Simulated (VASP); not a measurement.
# Ba2BiSb2 (Immm) in VASP: electric field gradients with PBE

Aim: the electric field gradients of Ba2BiSb2 with PBE.

Everything below comes from runs of VASP 6.6.1. Logs are shortened: lines on timing, memory, paths and dates and some standing lists are left out, and cuts for length are marked.

### Step 1. The cell of the first run

It takes space group Immm (No. 71, orthorhombic). Conventional cell: a = 4.803 Å, b = 7.688 Å, c = 9.900 Å, α = 90.00°, β = 90.00°, γ = 90.00°. Ba (site symmetry mm2) has 6 Sb at 3.59 to 3.60 Å and 4 Bi at 3.67 to 4.42 Å and 7 Ba at 4.36 to 4.80 Å within 4.9 Å. Sb (site symmetry m2m) has 1 Sb at 3.10 Å and 2 Bi at 3.32 Å and 6 Ba at 3.59 to 3.60 Å within 4.1 Å. Bi (site symmetry mmm) has 4 Sb at 3.32 Å and 8 Ba at 3.67 to 4.42 Å within 4.5 Å.

### Step 2. Electric field gradients, PBE

INCAR reads:

```
SYSTEM = Ba2BiSb2
PREC = Accurate
ENCUT = 520
EDIFF = 1E-8
ISMEAR = -1
SIGMA = 0.08
LREAL = .False.
LASPH = .True.
NELM = 60
ALGO = Normal
ISIF = 2
LWAVE = .False.
LCHARG = .False.
GGA = PE
LEFG = .True.
ISYM = 0
NBANDS = 30
```

KPOINTS reads:

```
regular mesh
0
Gamma
  5 7 7
  0 0 0
```

POSCAR reads:

```
Ba2BiSb2
1.0
   -2.4013000000      3.8439000000      4.9500000000
    2.4013000000     -3.8439000000      4.9500000000
    2.4013000000      3.8439000000     -4.9500000000
Ba Sb Bi
2 2 1
Direct
    0.7202100000      0.2202100000      0.5000000000
    0.2797900000      0.7797900000      0.5000000000
    0.7016000000      0.5000000000      0.2016000000
    0.2984000000      0.5000000000      0.7984000000
    0.0000000000      0.0000000000      0.0000000000
```

Potentials or basis: VASP PAW PBE potentials, release 64 (Ba_sv, Sb, Bi_d).

On the command line:

```bash
> cat potpaw_PBE.64/Ba_sv/POTCAR potpaw_PBE.64/Sb/POTCAR potpaw_PBE.64/Bi_d/POTCAR > POTCAR
> mpirun -np 1 vasp_std > vasp.out
```

OUTCAR:

```text
SYSTEM = Ba2BiSb2
   PREC = Accurate
   ENCUT = 520
   EDIFF = 1E-8
   ISMEAR = -1
   LREAL = .False.
   LASPH = .True.
   NELM = 60
   ISIF = 2
   GGA = PE
   ISYM = 0

 ion  position               nearest neighbor table
   1  0.720  0.220  0.500-   4 3.59   4 3.59   3 3.59   3 3.59   3 3.60   4 3.60   5 3.67   5 3.67
                             2 4.36   2 4.57   2 4.57   2 4.57   2 4.57
   2  0.280  0.780  0.500-   3 3.59   4 3.59   3 3.59   4 3.59   4 3.60   3 3.60   5 3.67   5 3.67
                             1 4.36   1 4.57   1 4.57   1 4.57   1 4.57
   3  0.702  0.500  0.202-   4 3.10   5 3.32   5 3.32   2 3.59   1 3.59   2 3.59   1 3.59   1 3.60
                             2 3.60
   4  0.298  0.500  0.798-   3 3.10   5 3.32   5 3.32   1 3.59   1 3.59   2 3.59   2 3.59   2 3.60
                             1 3.60
   5  0.000  0.000  0.000-   4 3.32   3 3.32   4 3.32   3 3.32   2 3.67   1 3.67   1 3.67   2 3.67

IMPORTANT INFORMATION: All symmetrisations will be switched off!
NOSYMM: (Re-)initialisation of all symmetry stuff for point group C_1.

----------------------------------------------------------------------------------------

                                     Primitive cell

  volume of cell :     182.7611

  direct lattice vectors                    reciprocal lattice vectors
    -2.401300000  3.843900000  4.950000000     0.000000000  0.130076225  0.101010101
     2.401300000 -3.843900000  4.950000000     0.208220547  0.000000000  0.101010101
     2.401300000  3.843900000 -4.950000000     0.208220547  0.130076225  0.000000000

  length of vectors
     6.711505710  6.711505710  6.711505710     0.164690208  0.231427822  0.245510938

  position of ions in fractional coordinates (direct lattice)
     0.720210000  0.220210000  0.500000000
     0.279790000  0.779790000  0.500000000
     0.701600000  0.500000000  0.201600000
     0.298400000  0.500000000  0.798400000
     0.000000000  0.000000000  0.000000000

  ion indices of the primitive-cell ions
   primitive index   ion index
                 1           1
                 2           2
                 3           3
                 4           4
                 5           5

----------------------------------------------------------------------------------------

 KPOINTS: regular mesh

Automatic generation of k-mesh.
 Grid dimensions read from file:
 generate k-points for:    5    7    7

 Generating k-lattice:

  Cartesian coordinates                     Fractional coordinates (reciprocal lattice)
     0.000000000  0.026015245  0.020202020     0.200000000  0.000000000  0.000000000
     0.029745792  0.000000000  0.014430014    -0.000000000  0.142857143  0.000000000
     0.029745792  0.018582318  0.000000000    -0.000000000  0.000000000  0.142857143

  Length of vectors
     0.032938042  0.033061117  0.035072991

  Shift w.r.t. Gamma in fractional coordinates (k-lattice)
     0.000000000  0.000000000  0.000000000

 -----------------------------------------------------------------------------
|                                                                             |
|           W    W    AA    RRRRR   N    N  II  N    N   GGGG   !!!           |
|           W    W   A  A   R    R  NN   N  II  NN   N  G    G  !!!           |
|           W    W  A    A  R    R  N N  N  II  N N  N  G       !!!           |
|           W WW W  AAAAAA  RRRRR   N  N N  II  N  N N  G  GGG   !            |
|           WW  WW  A    A  R   R   N   NN  II  N   NN  G    G                |
|           W    W  A    A  R    R  N    N  II  N    N   GGGG   !!!           |
|                                                                             |
|     Your reciprocal lattice and k-lattice belong to different lattice       |
|     classes:                                                                |
|                                                                             |
|        The reciprocal lattice is face-centered orthorhombic,                |
|        whereas your k-lattice is triclinic.                                 |
|                                                                             |
|     Results are often still useful ...                                      |
|                                                                             |
[... 55 lines left out ...]
   EDIFF  = 0.1E-07   stopping-criterion for ELM
   LREAL  =      F    real-space projection
   EDIFFG = 0.1E-06   stopping-criterion for IOM
   NSW    =      0    number of steps for IOM
   IBRION =     -1    ionic relax: 0-MD 1-quasi-New 2-CG
   NFREE  =      0    steps in history (QN), initial steepest desc. (CG)
   ISIF   =      2    stress and relaxation
   ISYM   =      0    0-nonsym 1-usesym 2-fastsym
   POTIM  = 0.5000    time-step for ionic-motion
   TEBEG  =    0.0;   TEEND  =   0.0 temperature during run
   PSTRESS=    0.0 pullay stress
   NELECT =      45.0000    total number of electrons
   NUPDOWN=      -1.0000    fix difference up-down
   EMIN   =  10.00;   EMAX   =-10.00  energy-range for DOS
   EFERMI =   0.00;   METHOD = LEGACY
   ISMEAR =    -1;   SIGMA  =   0.08  broadening in eV -4-tet -1-fermi 0-gaus
   EFERMI_NEDOS =   21; number of points for ismear=-14 and -15
   IALGO  =     38    algorithm
   IMIX   =      4    mixing-type and parameters
     AMIX     =   0.40;   BMIX     =  1.00
     AMIX_MAG =   1.60;   BMIX_MAG =  1.00
  volume/ion in A,a.u.               =      36.55       246.67
  Fermi-wavevector in a.u.,A,eV,Ry     =   1.026088  1.939024 14.324972  1.052856
  Thomas-Fermi vector in A             =   2.159962
   LORBIT       =      0    0 simple, 1 ext, 2 COOP (PROOUT), +10 PAW based schemes
   GGA     = PE    functional components
   LHFCALC =     F    Hartree Fock is set to
   AEXX    =    0.0000 exact exchange contribution
   IVDW    =     0    specifies the selected vdW correction
   LEPSILON=     F    determine dielectric tensor
   LRPA    =     F    only Hartree local field effects (RPA)
 non-spin polarized calculation
  energy-cutoff  :      520.00
  volume of cell :      182.76
 maximum number of plane-waves:      4946
 NGX is ok and might be reduce to    50

 number of electron      44.9999995 magnetization

 Free energy of the ion-electron system (eV)
  ---------------------------------------------------
  ext. energy  EPLUGINS =         0.00000000
  ---------------------------------------------------
  free energy    TOTEN  =       -20.14556201 eV

  energy without entropy =      -20.09947170  energy(sigma->0) =      -20.12251686

 E-fermi :   4.7235     XC(G=0):  -9.0889

 val. band max:        4.7233994777   @ k =  -0.0000   0.1429   0.1429
 cond. band min:       4.7286841079   @ k =   0.4000   0.2857   0.4286
 fundamental gap:      0.0052846301
 Fermi energy:         4.7235066878

 k-point     1 :       0.0000    0.0000    0.0000
  band No.  band energies     occupation
      1     -23.2121      2.00000
      2     -23.1780      2.00000
      3     -17.8788      2.00000
      4     -17.8751      2.00000
      5     -17.7394      2.00000
      6     -17.7361      2.00000
[... 781 lines left out ...]
     29       8.3197      0.00000
     30       8.5033      0.00000

 [... further k-points ...]

------------------------ aborting loop because EDIFF is reached ----------------------------------------

  FORCE on cell =-STRESS in cart. coord.  units (eV):
  Direction    XX          YY          ZZ          XY          YZ          ZX
  --------------------------------------------------------------------------------------
  -------------------------------------------------------------------------------------
  Total        1.2331010      0.6383754      2.3833581     -0.0027958     -0.0004035     -0.0039692
  in kB       10.8099965      5.5963263     20.8937405     -0.0245097     -0.0035369     -0.0347963
  external PRESSURE =      12.4333545 kB  Pullay stress =       0.0000000 kB

 VOLUME and BASIS-vectors are now :
 -----------------------------------------------------------------------------
  energy-cutoff  :      520.00
  volume of cell :      182.76
      direct lattice vectors                 reciprocal lattice vectors
    -2.401300000  3.843900000  4.950000000     0.000000000  0.130076225  0.101010101
     2.401300000 -3.843900000  4.950000000     0.208220547  0.000000000  0.101010101
     2.401300000  3.843900000 -4.950000000     0.208220547  0.130076225  0.000000000

 POSITION                                       TOTAL-FORCE (eV/Angst)
 -----------------------------------------------------------------------------------
      0.00000      3.84390      2.18008         0.000865     -0.000961     -0.032074
      2.40130     -0.00000      2.76992        -0.000865      0.000961      0.032074
      0.00000      1.54986      4.95000        -0.004270      0.064264     -0.001225
      2.40130      2.29404      0.00000         0.004270     -0.064264      0.001225
      0.00000      0.00000      0.00000        -0.000000     -0.000000      0.000000
 -----------------------------------------------------------------------------------
    total drift:                                0.000000      0.000000     -0.000000

  FREE ENERGIE OF THE ION-ELECTRON SYSTEM (eV)
  ---------------------------------------------------
  free  energy   TOTEN  =       -20.1455620136 eV

  energy  without entropy=      -20.0994717001  energy(sigma->0) =      -20.12251686

 Electric field gradients (V/A^2)
---------------------------------------------------------------------
 ion       V_xx      V_yy      V_zz      V_xy      V_xz      V_yz
---------------------------------------------------------------------
   1     -12.200    25.500   -13.300    -0.032     0.126    -0.009
   2     -12.200    25.500   -13.300    -0.032     0.126    -0.010
   3       1.098   305.389  -306.487    -0.900    -0.052    -0.151
   4       1.098   305.389  -306.487    -0.900    -0.052    -0.151
   5     360.609   688.613 -1049.222     2.218    -0.587    -1.373
---------------------------------------------------------------------

 Electric field gradients after diagonalization (V/A^2)
 (convention: |V_zz| > |V_xx| > |V_yy|)
----------------------------------------------------------------------
 ion       V_xx      V_yy      V_zz     asymmetry (V_yy - V_xx)/ V_zz
----------------------------------------------------------------------
   1     -13.314   -12.186    25.500       0.044
   2     -13.314   -12.186    25.500       0.044
   3     305.392     1.095  -306.487       0.993
   4     305.392     1.095  -306.487       0.993
   5     688.629   360.594 -1049.223       0.313
----------------------------------------------------------------------

           NMR quadrupolar parameters

 Cq : quadrupolar parameter    Cq=e*Q*V_zz/h
 eta: asymmetry parameters     (V_yy - V_xx)/ V_zz
 Q  : nuclear electric quadrupole moment in mb (millibarn)
----------------------------------------------------------------------
 ion       Cq(MHz)       eta       Q (mb)
----------------------------------------------------------------------
   1       0.062       0.044       1.000
   2       0.062       0.044       1.000
   3      -0.741       0.993       1.000
   4      -0.741       0.993       1.000
   5      -2.537       0.313       1.000
----------------------------------------------------------------------
```

It took 27 min on 1 thread of Intel Xeon 8481C, shared host; peak memory 0.84 GiB.

Results:

| Item | Value |
| --- | --- |
| Free energy | -20.1456 eV |
| Pressure | 1.2 GPa |
| Largest force | 0.064 eV/Å |
| Band gap on the k mesh | zero (an odd number of electrons rules out a gap without spin polarisation) |
| Largest electric field gradient by atom | Ba +25.5; Sb -306.5; Bi -1049.2 V/Å² |

Forces in eV/Å, atoms in the order of the input:
```
Ba   0.001 -0.001 -0.032
Ba  -0.001  0.001  0.032
Sb  -0.004  0.064 -0.001
Sb   0.004 -0.064  0.001
Bi   0.000  0.000  0.000
```

Stress tensor (GPa, compression positive):
```
1.08 0.00 0.00
0.00 0.56 0.00
0.00 0.00 2.09
```

Electric field gradients, principal values (V/Å²):
| atom | least | middle | greatest (by size) |
| --- | --- | --- | --- |
| 1 Ba | -12.186 | -13.314 | 25.500 |
| 2 Ba | -12.186 | -13.314 | 25.500 |
| 3 Sb | 1.095 | 305.392 | -306.487 |
| 4 Sb | 1.095 | 305.392 | -306.487 |
| 5 Bi | 360.594 | 688.629 | -1049.223 |

Caveat: without QUAD_EFG the Cq values of the log hold for a quadrupole moment of 1 mb, not for the nuclei; spin-orbit coupling is left out, which moves the levels of the heavy elements.
